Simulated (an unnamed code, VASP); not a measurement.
# One calculation of GeSb2Te4, two programs

INCAR

```
PREC = Accurate
ENCUT = 520
EDIFF = 1E-6
ISMEAR = 0
SIGMA = 0.1
LREAL = False
LASPH = True
NELM = 60
ALGO = Normal
ISIF = 2
LWAVE = False
LCHARG = True
GGA = PE
LELF = True
LVHAR = True
NBANDS = 33
```

KPOINTS

```
Automatic mesh
0
Gamma
  4 4 4
```

POSCAR

```
GeSb2Te4
1.0
    0.0000000000      5.0788292500      5.0788292500
    5.0788292500      0.0000000000      5.0788292500
    5.0788292500      5.0788292500      0.0000000000
Ge Sb Te
1 2 4
Direct
    0.2500000000      0.2500000000      0.2500000000
    0.5000000000      0.5000000000      0.5000000000
    0.0000000000      0.0000000000      0.0000000000
    0.3690918100      0.3690918100      0.3690918100
    0.3690918100      0.3690918100      0.8927245600
    0.3690918100      0.8927245600      0.3690918100
    0.8927245600      0.3690918100      0.3690918100
```

Input for the unnamed code:

```yaml
crystal:
  lattice:
    - [0.0, 5.07882925, 5.07882925]
    - [5.07882925, 0.0, 5.07882925]
    - [5.07882925, 5.07882925, 0.0]
  atoms:
    - { symbol: Ge, position: [0.25, 0.25, 0.25] }
    - { symbol: Sb, position: [0.5, 0.5, 0.5] }
    - { symbol: Sb, position: [0.0, 0.0, 0.0] }
    - { symbol: Te, position: [0.36909181, 0.36909181, 0.36909181] }
    - { symbol: Te, position: [0.36909181, 0.36909181, 0.89272456] }
    - { symbol: Te, position: [0.36909181, 0.89272456, 0.36909181] }
    - { symbol: Te, position: [0.89272456, 0.36909181, 0.36909181] }
basis:
  ecutwfc: 420
kpoints:
  mp_grid: { grid: [4, 4, 4] }
hamiltonian:
  xc: pbe
scf:
  occupations: { method: gaussian, width: 0.1 }
  lower_state_search: "off"
output:
  forces: true
  stress: true
  eigenvalues: true
```

Alike in both runs: task single point; functional PBE; k mesh 4 × 4 × 4; occupations gaussian, width 0.1 eV; no spin polarisation.

|  | VASP | unnamed code |
| --- | --- | --- |
| version | VASP 6.6.1 | unnamed code |
| potentials or method | VASP PAW PBE potentials, release 64 (Ge_d, Sb, Te) | scalar-relativistic, plane waves, PAW |
| plane-wave cutoff (eV) | 520 | 420 |
| valence electrons in the cell | 48 | 108 |

```csv
,VASP,unnamed code,unnamed code less VASP
gap on the k mesh at the Fermi level (eV),none,none,-
rms of the force components (eV/Å),1.156,1.187,+0.0305
```

Atom by atom the forces differ by 0.031 eV/Å (rms over components). A gap of «none» marks a metal or a gap that the smearing closes. With one functional, cell and mesh, what is left measures potentials, basis and numerics. VASP's potentials hold 48 valence electrons a cell and the unnamed code's 108, so a difference there can come from the potentials and not from the codes.

Neither program's run includes spin-orbit coupling.

How long it took:

- unnamed code: 9.9 s of wall time on 1 thread of an AMD EPYC 7R13 (Zen 3), started by `dft run input.yaml --threads 1 --pin off --max-ram 2560MiB --backend cpu --events-out ev --progress --plain --runs-dir out`.

Each time is that of a single run on a host shared with other jobs, which can slow it. A time includes anything else that the run computed. The unnamed code was a development build.
